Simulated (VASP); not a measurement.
**HfSnGeAu3: single point with PBE**

Crystal: HfSnGeAu3.

```
Hf Sn Ge Au
1.0
     5.55347    0.00000    0.00000
    -2.77673    4.80944    0.00000
     0.00000    0.00000    4.88080
Hf Sn Ge Au
1 1 1 3
Direct
  0.00000 0.00000 0.00000
  0.33333 0.66667 0.00000
  0.66667 0.33333 0.00000
  0.67020 0.83510 0.50000
  0.16490 0.83510 0.50000
  0.16490 0.32980 0.50000
```

The cell was generated, and may not be a known phase.

```
Program                : VASP 6.6.1
Task                   : single point
Functional             : PBE
Potentials or basis    : VASP PAW PBE potentials, release 64 (Hf_pv, Sn_d, Ge_d, Au)
Cutoff                 : 500 eV
k mesh                 : 3 × 3 × 4
Occupations            : gaussian, width 0.2 eV
Spin                   : no spin polarisation
Dipole correction      : no
Further INCAR settings : ALGO = Normal; EDIFF = 1e-06; NBANDS = 44
```

* Pressure: -0.2 GPa
* Largest force: 0.018 eV/Å
* Band gap on the k mesh: zero (an odd number of electrons rules out a gap without spin polarisation)

Forces on the atoms (eV/Å):
```
Hf   0.000  0.000  0.000
Sn   0.000  0.000  0.000
Ge   0.000  0.000  0.000
Au   0.015  0.009  0.000
Au  -0.015  0.009  0.000
Au   0.000 -0.018  0.000
```

Levels at points of the mesh, in eV from the Fermi level:
```csv
k point,band 32,band 33,band 34,band 35,band 36,band 37,band 38,band 39,band 40,band 41
"(0.00, 0.00, 0.00)",-2.69,-2.22,-1.99,0.52,0.52,0.64,0.64,0.75,2.05,2.62
"(0.00, 0.00, 0.50)",-2.26,-1.99,-1.08,0.20,0.20,0.27,0.27,1.40,1.51,1.95
```

Wall time 77 s on 1 thread of Intel Xeon 8481C, with other jobs on the host, peak memory 0.27 GiB.

Caveat: the k points lie up to 0.44 Å⁻¹ apart, too coarse for converged energies and pressures of a metal; spin-orbit coupling is left out, which moves the levels of the heavy elements.
